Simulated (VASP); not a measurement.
# Li (P-1) in VASP: electric field gradients with PBEsol

Aim: the electric field gradients of Li with PBEsol.

All numbers are computed with VASP 6.6.1; they aren't measurements. Logs are shortened: lines on timing, memory, paths and dates and some standing lists are left out, and cuts for length are marked.

## Step 1: The cell of the first run

The typed cell holds 2 atoms: a = 3.111 Å, b = 3.098 Å, c = 5.093 Å, α = 89.79°, β = 89.43°, γ = 119.57°.

## Step 2: Electric field gradients, PBEsol (equal xy, yz and zx shear strains of +1 %)

Contents of INCAR:

```
SYSTEM = Li
PREC = Accurate
ENCUT = 520
EDIFF = 1E-8
ISMEAR = -1
SIGMA = 0.08
LREAL = .False.
LASPH = .True.
NELM = 60
ALGO = Normal
ISIF = 2
LWAVE = .False.
LCHARG = .False.
GGA = PS
LEFG = .True.
NBANDS = 10
```

Contents of KPOINTS:

```
Automatic mesh
0
Gamma
  15 15 8
  0 0 0
```

Contents of POSCAR:

```
Li
1.0
    3.1110021516      0.0155550108      0.0155550108
   -1.5420300413      2.6864293891      0.0056935291
    0.0254650000      0.0254650000      5.0930000000
Li
2
Direct
    0.3333333333      0.6666666667      0.2500000000
    0.6666666667      0.3333333333      0.7500000000
```

Potentials or basis: VASP PAW PBE potentials, release 64 (Li_sv).

Run with:

```bash
cat potpaw_PBE.64/Li_sv/POTCAR > POTCAR
mpirun -np 1 vasp_std > vasp.out
```

OUTCAR:

```text
SYSTEM = Li
   PREC = Accurate
   ENCUT = 520
   EDIFF = 1E-8
   ISMEAR = -1
   LREAL = .False.
   LASPH = .True.
   NELM = 60
   ISIF = 2
   GGA = PS

 ion  position               nearest neighbor table
   1  0.333  0.667  0.250-
   2  0.667  0.333  0.750-

  LATTYP: Found a triclinic cell.
 ALAT       =     3.1245551172
 B/A-ratio  =     0.9913558883
 C/A-ratio  =     1.6300327990
 COS(alpha) =     0.0036852528
 COS(beta)  =     0.0136346634
 COS(gamma) =     0.5000188430

  Lattice vectors:

 A1 = (   1.5689721103,   2.7019843999,   0.0212485399)
 A2 = (  -1.5420300413,   2.6864293891,   0.0056935291)
 A3 = (   0.0254650000,   0.0254650000,   5.0930000000)

Analysis of symmetry for initial positions (statically):
=====================================================================
 Subroutine PRICEL returns:
 Original cell was already a primitive cell.

 Routine SETGRP: Setting up the symmetry group for a
 triclinic supercell.

 Subroutine GETGRP returns: Found  2 space group operations
 (whereof  2 operations were pure point group operations)
 out of a pool of  2 trial point group operations.

The static configuration has the point symmetry S_2 .

Analysis of symmetry for dynamics (positions and initial velocities):
=====================================================================
 Subroutine PRICEL returns:
 Original cell was already a primitive cell.

 Routine SETGRP: Setting up the symmetry group for a
 triclinic supercell.

 Subroutine GETGRP returns: Found  2 space group operations
 (whereof  2 operations were pure point group operations)
 out of a pool of  2 trial point group operations.

The dynamic configuration has the point symmetry S_2 .

 Subroutine INISYM returns: Found  2 space group operations
 (whereof  2 operations are pure point group operations),
 and found     1 'primitive' translations

----------------------------------------------------------------------------------------

                                     Primitive cell

  volume of cell :      42.6847

  direct lattice vectors                    reciprocal lattice vectors
     3.111002152  0.015555011  0.015555011     0.320532476  0.183993323 -0.002522629
    -1.542030041  2.686429389  0.005693529    -0.001846693  0.371185211 -0.001846693
     0.025465000  0.025465000  5.093000000    -0.000976904 -0.000976904  0.196357698

  length of vectors
     3.111079926  3.097546114  5.093127323     0.369595690  0.371194398  0.196362558

  position of ions in fractional coordinates (direct lattice)
     0.333333333  0.666666667  0.250000000
     0.666666667  0.333333333  0.750000000

  ion indices of the primitive-cell ions
   primitive index   ion index
                 1           1
                 2           2

----------------------------------------------------------------------------------------

 KPOINTS: Automatic mesh

Automatic generation of k-mesh.
 Grid dimensions read from file:
 generate k-points for:   15   15    8

 Generating k-lattice:

  Cartesian coordinates                     Fractional coordinates (reciprocal lattice)
     0.021368832  0.012266222 -0.000168175     0.066666667 -0.000000000 -0.000000000
    -0.000123113  0.024745681 -0.000123113    -0.000000000  0.066666667 -0.000000000
    -0.000122113 -0.000122113  0.024544712     0.000000000 -0.000000000  0.125000000

  Length of vectors
     0.024639713  0.024746293  0.024545320

  Shift w.r.t. Gamma in fractional coordinates (k-lattice)
     0.000000000  0.000000000  0.000000000

 Subroutine IBZKPT returns following result:
 ===========================================

 Found    901 irreducible k-points:

 Following reciprocal coordinates:
            Coordinates               Weight
  0.000000  0.000000  0.000000      1.000000
  0.066667 -0.000000 -0.000000      2.000000
  0.133333 -0.000000 -0.000000      2.000000
  0.200000 -0.000000 -0.000000      2.000000
  0.266667 -0.000000 -0.000000      2.000000
  0.333333 -0.000000  0.000000      2.000000
[... 16 lines left out ...]
 -0.066667  0.066667  0.000000      2.000000
  0.000000  0.133333  0.000000      2.000000
 [... further k-points ...]
   k-points           NKPTS =    901   k-points in BZ     NKDIM =    901   number of bands    NBANDS=     10
   number of dos      NEDOS =    301   number of ions     NIONS =      2
   total plane-waves  NPLWV =  23040
   dimension x,y,z NGX =    24 NGY =   24 NGZ =   40
   dimension x,y,z NGXF=    48 NGYF=   48 NGZF=   80
   ions per type =               2
   NGX,Y,Z   is equivalent  to a cutoff of  12.82, 12.88, 13.06 a.u.
   NGXF,Y,Z  is equivalent  to a cutoff of  25.65, 25.76, 26.11 a.u.
 SYSTEM =  Li
   PREC   = accura    normal or accurate (medium, high low for compatibility)
   ISTART =      0    job   : 0-new  1-cont  2-samecut
   ICHARG =      2    charge: 1-file 2-atom 10-const
   ISPIN  =      1    spin polarized calculation?
   LNONCOLLINEAR =      F non collinear calculations
   LSORBIT =      F    spin-orbit coupling
   LASPH  =      T    aspherical Exc in radial PAW
   ENCUT  =  520.0 eV  38.22 Ry    6.18 a.u.   5.78  5.76  9.47*2*pi/ulx,y,z
   NELM   =     60;   NELMIN=  2; NELMDL= -5     # of ELM steps
   EDIFF  = 0.1E-07   stopping-criterion for ELM
   LREAL  =      F    real-space projection
   EDIFFG = 0.1E-06   stopping-criterion for IOM
   NSW    =      0    number of steps for IOM
   IBRION =     -1    ionic relax: 0-MD 1-quasi-New 2-CG
   NFREE  =      0    steps in history (QN), initial steepest desc. (CG)
   ISIF   =      2    stress and relaxation
   ISYM   =      2    0-nonsym 1-usesym 2-fastsym
   POTIM  = 0.5000    time-step for ionic-motion
   TEBEG  =    0.0;   TEEND  =   0.0 temperature during run
   PSTRESS=    0.0 pullay stress
   NELECT =       6.0000    total number of electrons
   NUPDOWN=      -1.0000    fix difference up-down
   EMIN   =  10.00;   EMAX   =-10.00  energy-range for DOS
   EFERMI =   0.00;   METHOD = LEGACY
   ISMEAR =    -1;   SIGMA  =   0.08  broadening in eV -4-tet -1-fermi 0-gaus
   EFERMI_NEDOS =   21; number of points for ismear=-14 and -15
   IALGO  =     38    algorithm
   IMIX   =      4    mixing-type and parameters
     AMIX     =   0.40;   BMIX     =  1.00
     AMIX_MAG =   1.60;   BMIX_MAG =  1.00
  volume/ion in A,a.u.               =      21.34       144.03
  Fermi-wavevector in a.u.,A,eV,Ry     =   0.851206  1.608545  9.858112  0.724551
  Thomas-Fermi vector in A             =   1.967302
   LORBIT       =      0    0 simple, 1 ext, 2 COOP (PROOUT), +10 PAW based schemes
   GGA     = PS    functional components
   LHFCALC =     F    Hartree Fock is set to
   AEXX    =    0.0000 exact exchange contribution
   IVDW    =     0    specifies the selected vdW correction
   LEPSILON=     F    determine dielectric tensor
   LRPA    =     F    only Hartree local field effects (RPA)
 non-spin polarized calculation
  energy-cutoff  :      520.00
  volume of cell :       42.68
 maximum number of plane-waves:      1176
   NGX = 11   NGY = 11   NGZ = 19

 number of electron       5.9999992 magnetization

 Free energy of the ion-electron system (eV)
  ---------------------------------------------------
  ext. energy  EPLUGINS =         0.00000000
  ---------------------------------------------------
  free energy    TOTEN  =        -3.93972738 eV

  energy without entropy =       -3.91818406  energy(sigma->0) =       -3.92895572

 E-fermi :   0.4878     XC(G=0):  -6.8930

 val. band max:        0.4862927478   @ k =   0.0667   0.4667  -0.0000
 cond. band min:       0.4881040766   @ k =   0.1333   0.4667   0.0000
 fundamental gap:      0.0018113288
 Fermi energy:         0.4878454566

 k-point     1 :       0.0000    0.0000    0.0000
  band No.  band energies     occupation
      1     -45.5145      2.00000
      2     -45.4992      2.00000
      3      -3.0005      2.00000
      4       0.4787      1.05697
      5       3.2374      0.00000
      6      12.4770      0.00000
      7      12.6196      0.00000
      8      13.8186      0.00000
      9      13.9751      0.00000
     10      14.4274      0.00000

 k-point     2 :       0.0667   -0.0000   -0.0000
  band No.  band energies     occupation
      1     -45.5139      2.00000
      2     -45.4990      2.00000
      3      -2.9318      2.00000
      4       0.5681      0.53649
      5       3.2658      0.00000
      6      11.6867      0.00000
      7      12.0981      0.00000
      8      13.8600      0.00000
      9      14.2825      0.00000
     10      14.3545      0.00000
[... 274 lines left out ...]
 k-point    24 :       0.0000    0.1333    0.0000
  band No.  band energies     occupation
      1     -45.5123      2.00000
      2     -45.4982      2.00000
      3      -2.7230      2.00000
      4       0.8395      0.02436
      5       3.3482      0.00000
      6      10.2403      0.00000
      7      11.1691      0.00000
      8      13.7579      0.00000
      9      13.9898      0.00000
     10      14.3408      0.00000

 [... further k-points ...]
[... 5 lines left out ...]
  --------------------------------------------------------------------------------------
  -------------------------------------------------------------------------------------
  Total       -0.2006725     -0.1993932     -0.2018156     -0.0153016     -0.0147023     -0.0147914
  in kB       -7.5322717     -7.4842539     -7.5751771     -0.5743487     -0.5518527     -0.5551977
  external PRESSURE =      -7.5305676 kB  Pullay stress =       0.0000000 kB

 VOLUME and BASIS-vectors are now :
 -----------------------------------------------------------------------------
  energy-cutoff  :      520.00
  volume of cell :       42.68
      direct lattice vectors                 reciprocal lattice vectors
     3.111002152  0.015555011  0.015555011     0.320532476  0.183993323 -0.002522629
    -1.542030041  2.686429389  0.005693529    -0.001846693  0.371185211 -0.001846693
     0.025465000  0.025465000  5.093000000    -0.000976904 -0.000976904  0.196357698

 POSITION                                       TOTAL-FORCE (eV/Angst)
 -----------------------------------------------------------------------------------
      0.01535      1.80250      1.28223        -0.003484     -0.000018      0.000177
      1.57909      0.92495      3.83202         0.003484      0.000018     -0.000177
 -----------------------------------------------------------------------------------
    total drift:                               -0.000000      0.000000     -0.000000

  FREE ENERGIE OF THE ION-ELECTRON SYSTEM (eV)
  ---------------------------------------------------
  free  energy   TOTEN  =        -3.9397273765 eV

  energy  without entropy=       -3.9181840569  energy(sigma->0) =       -3.92895572

 Electric field gradients (V/A^2)
---------------------------------------------------------------------
 ion       V_xx      V_yy      V_zz      V_xy      V_xz      V_yz
---------------------------------------------------------------------
   1       0.004     0.005    -0.009    -0.029    -0.011    -0.011
   2       0.004     0.005    -0.009    -0.029    -0.011    -0.011
---------------------------------------------------------------------

 Electric field gradients after diagonalization (V/A^2)
 (convention: |V_zz| > |V_xx| > |V_yy|)
----------------------------------------------------------------------
 ion       V_xx      V_yy      V_zz     asymmetry (V_yy - V_xx)/ V_zz
----------------------------------------------------------------------
   1       0.034     0.001    -0.034       0.950
   2       0.034     0.001    -0.034       0.950
----------------------------------------------------------------------

           NMR quadrupolar parameters

 Cq : quadrupolar parameter    Cq=e*Q*V_zz/h
 eta: asymmetry parameters     (V_yy - V_xx)/ V_zz
 Q  : nuclear electric quadrupole moment in mb (millibarn)
----------------------------------------------------------------------
 ion       Cq(MHz)       eta       Q (mb)
----------------------------------------------------------------------
   1      -0.000       0.950       1.000
   2      -0.000       0.950       1.000
----------------------------------------------------------------------
```

It took 2.2 min on 1 thread of Intel Xeon 8481C, shared host; peak memory 0.38 GiB.

What came out:

```
Free energy                             : -3.9397 eV
Largest force                           : 0.003 eV/Å
Band gap on the k mesh                  : zero (bands 3 and 4 overlap by 4.48 eV)
Largest electric field gradient by atom : under 0.05 V/Å² on every atom
```

Forces on the atoms (eV/Å):
```
Li  -0.003  0.000  0.000
Li   0.003  0.000  0.000
```

Caveat: the cell differs from its parent crystal (equal xy, yz and zx shear strains of +1 %); the cutoff is under 1.25 times the usual one of these potentials, so pressure, stress and relaxed cells hold a basis-set (Pulay) error; the PAW data sets were made with another functional, which shifts forces and pressure a little.
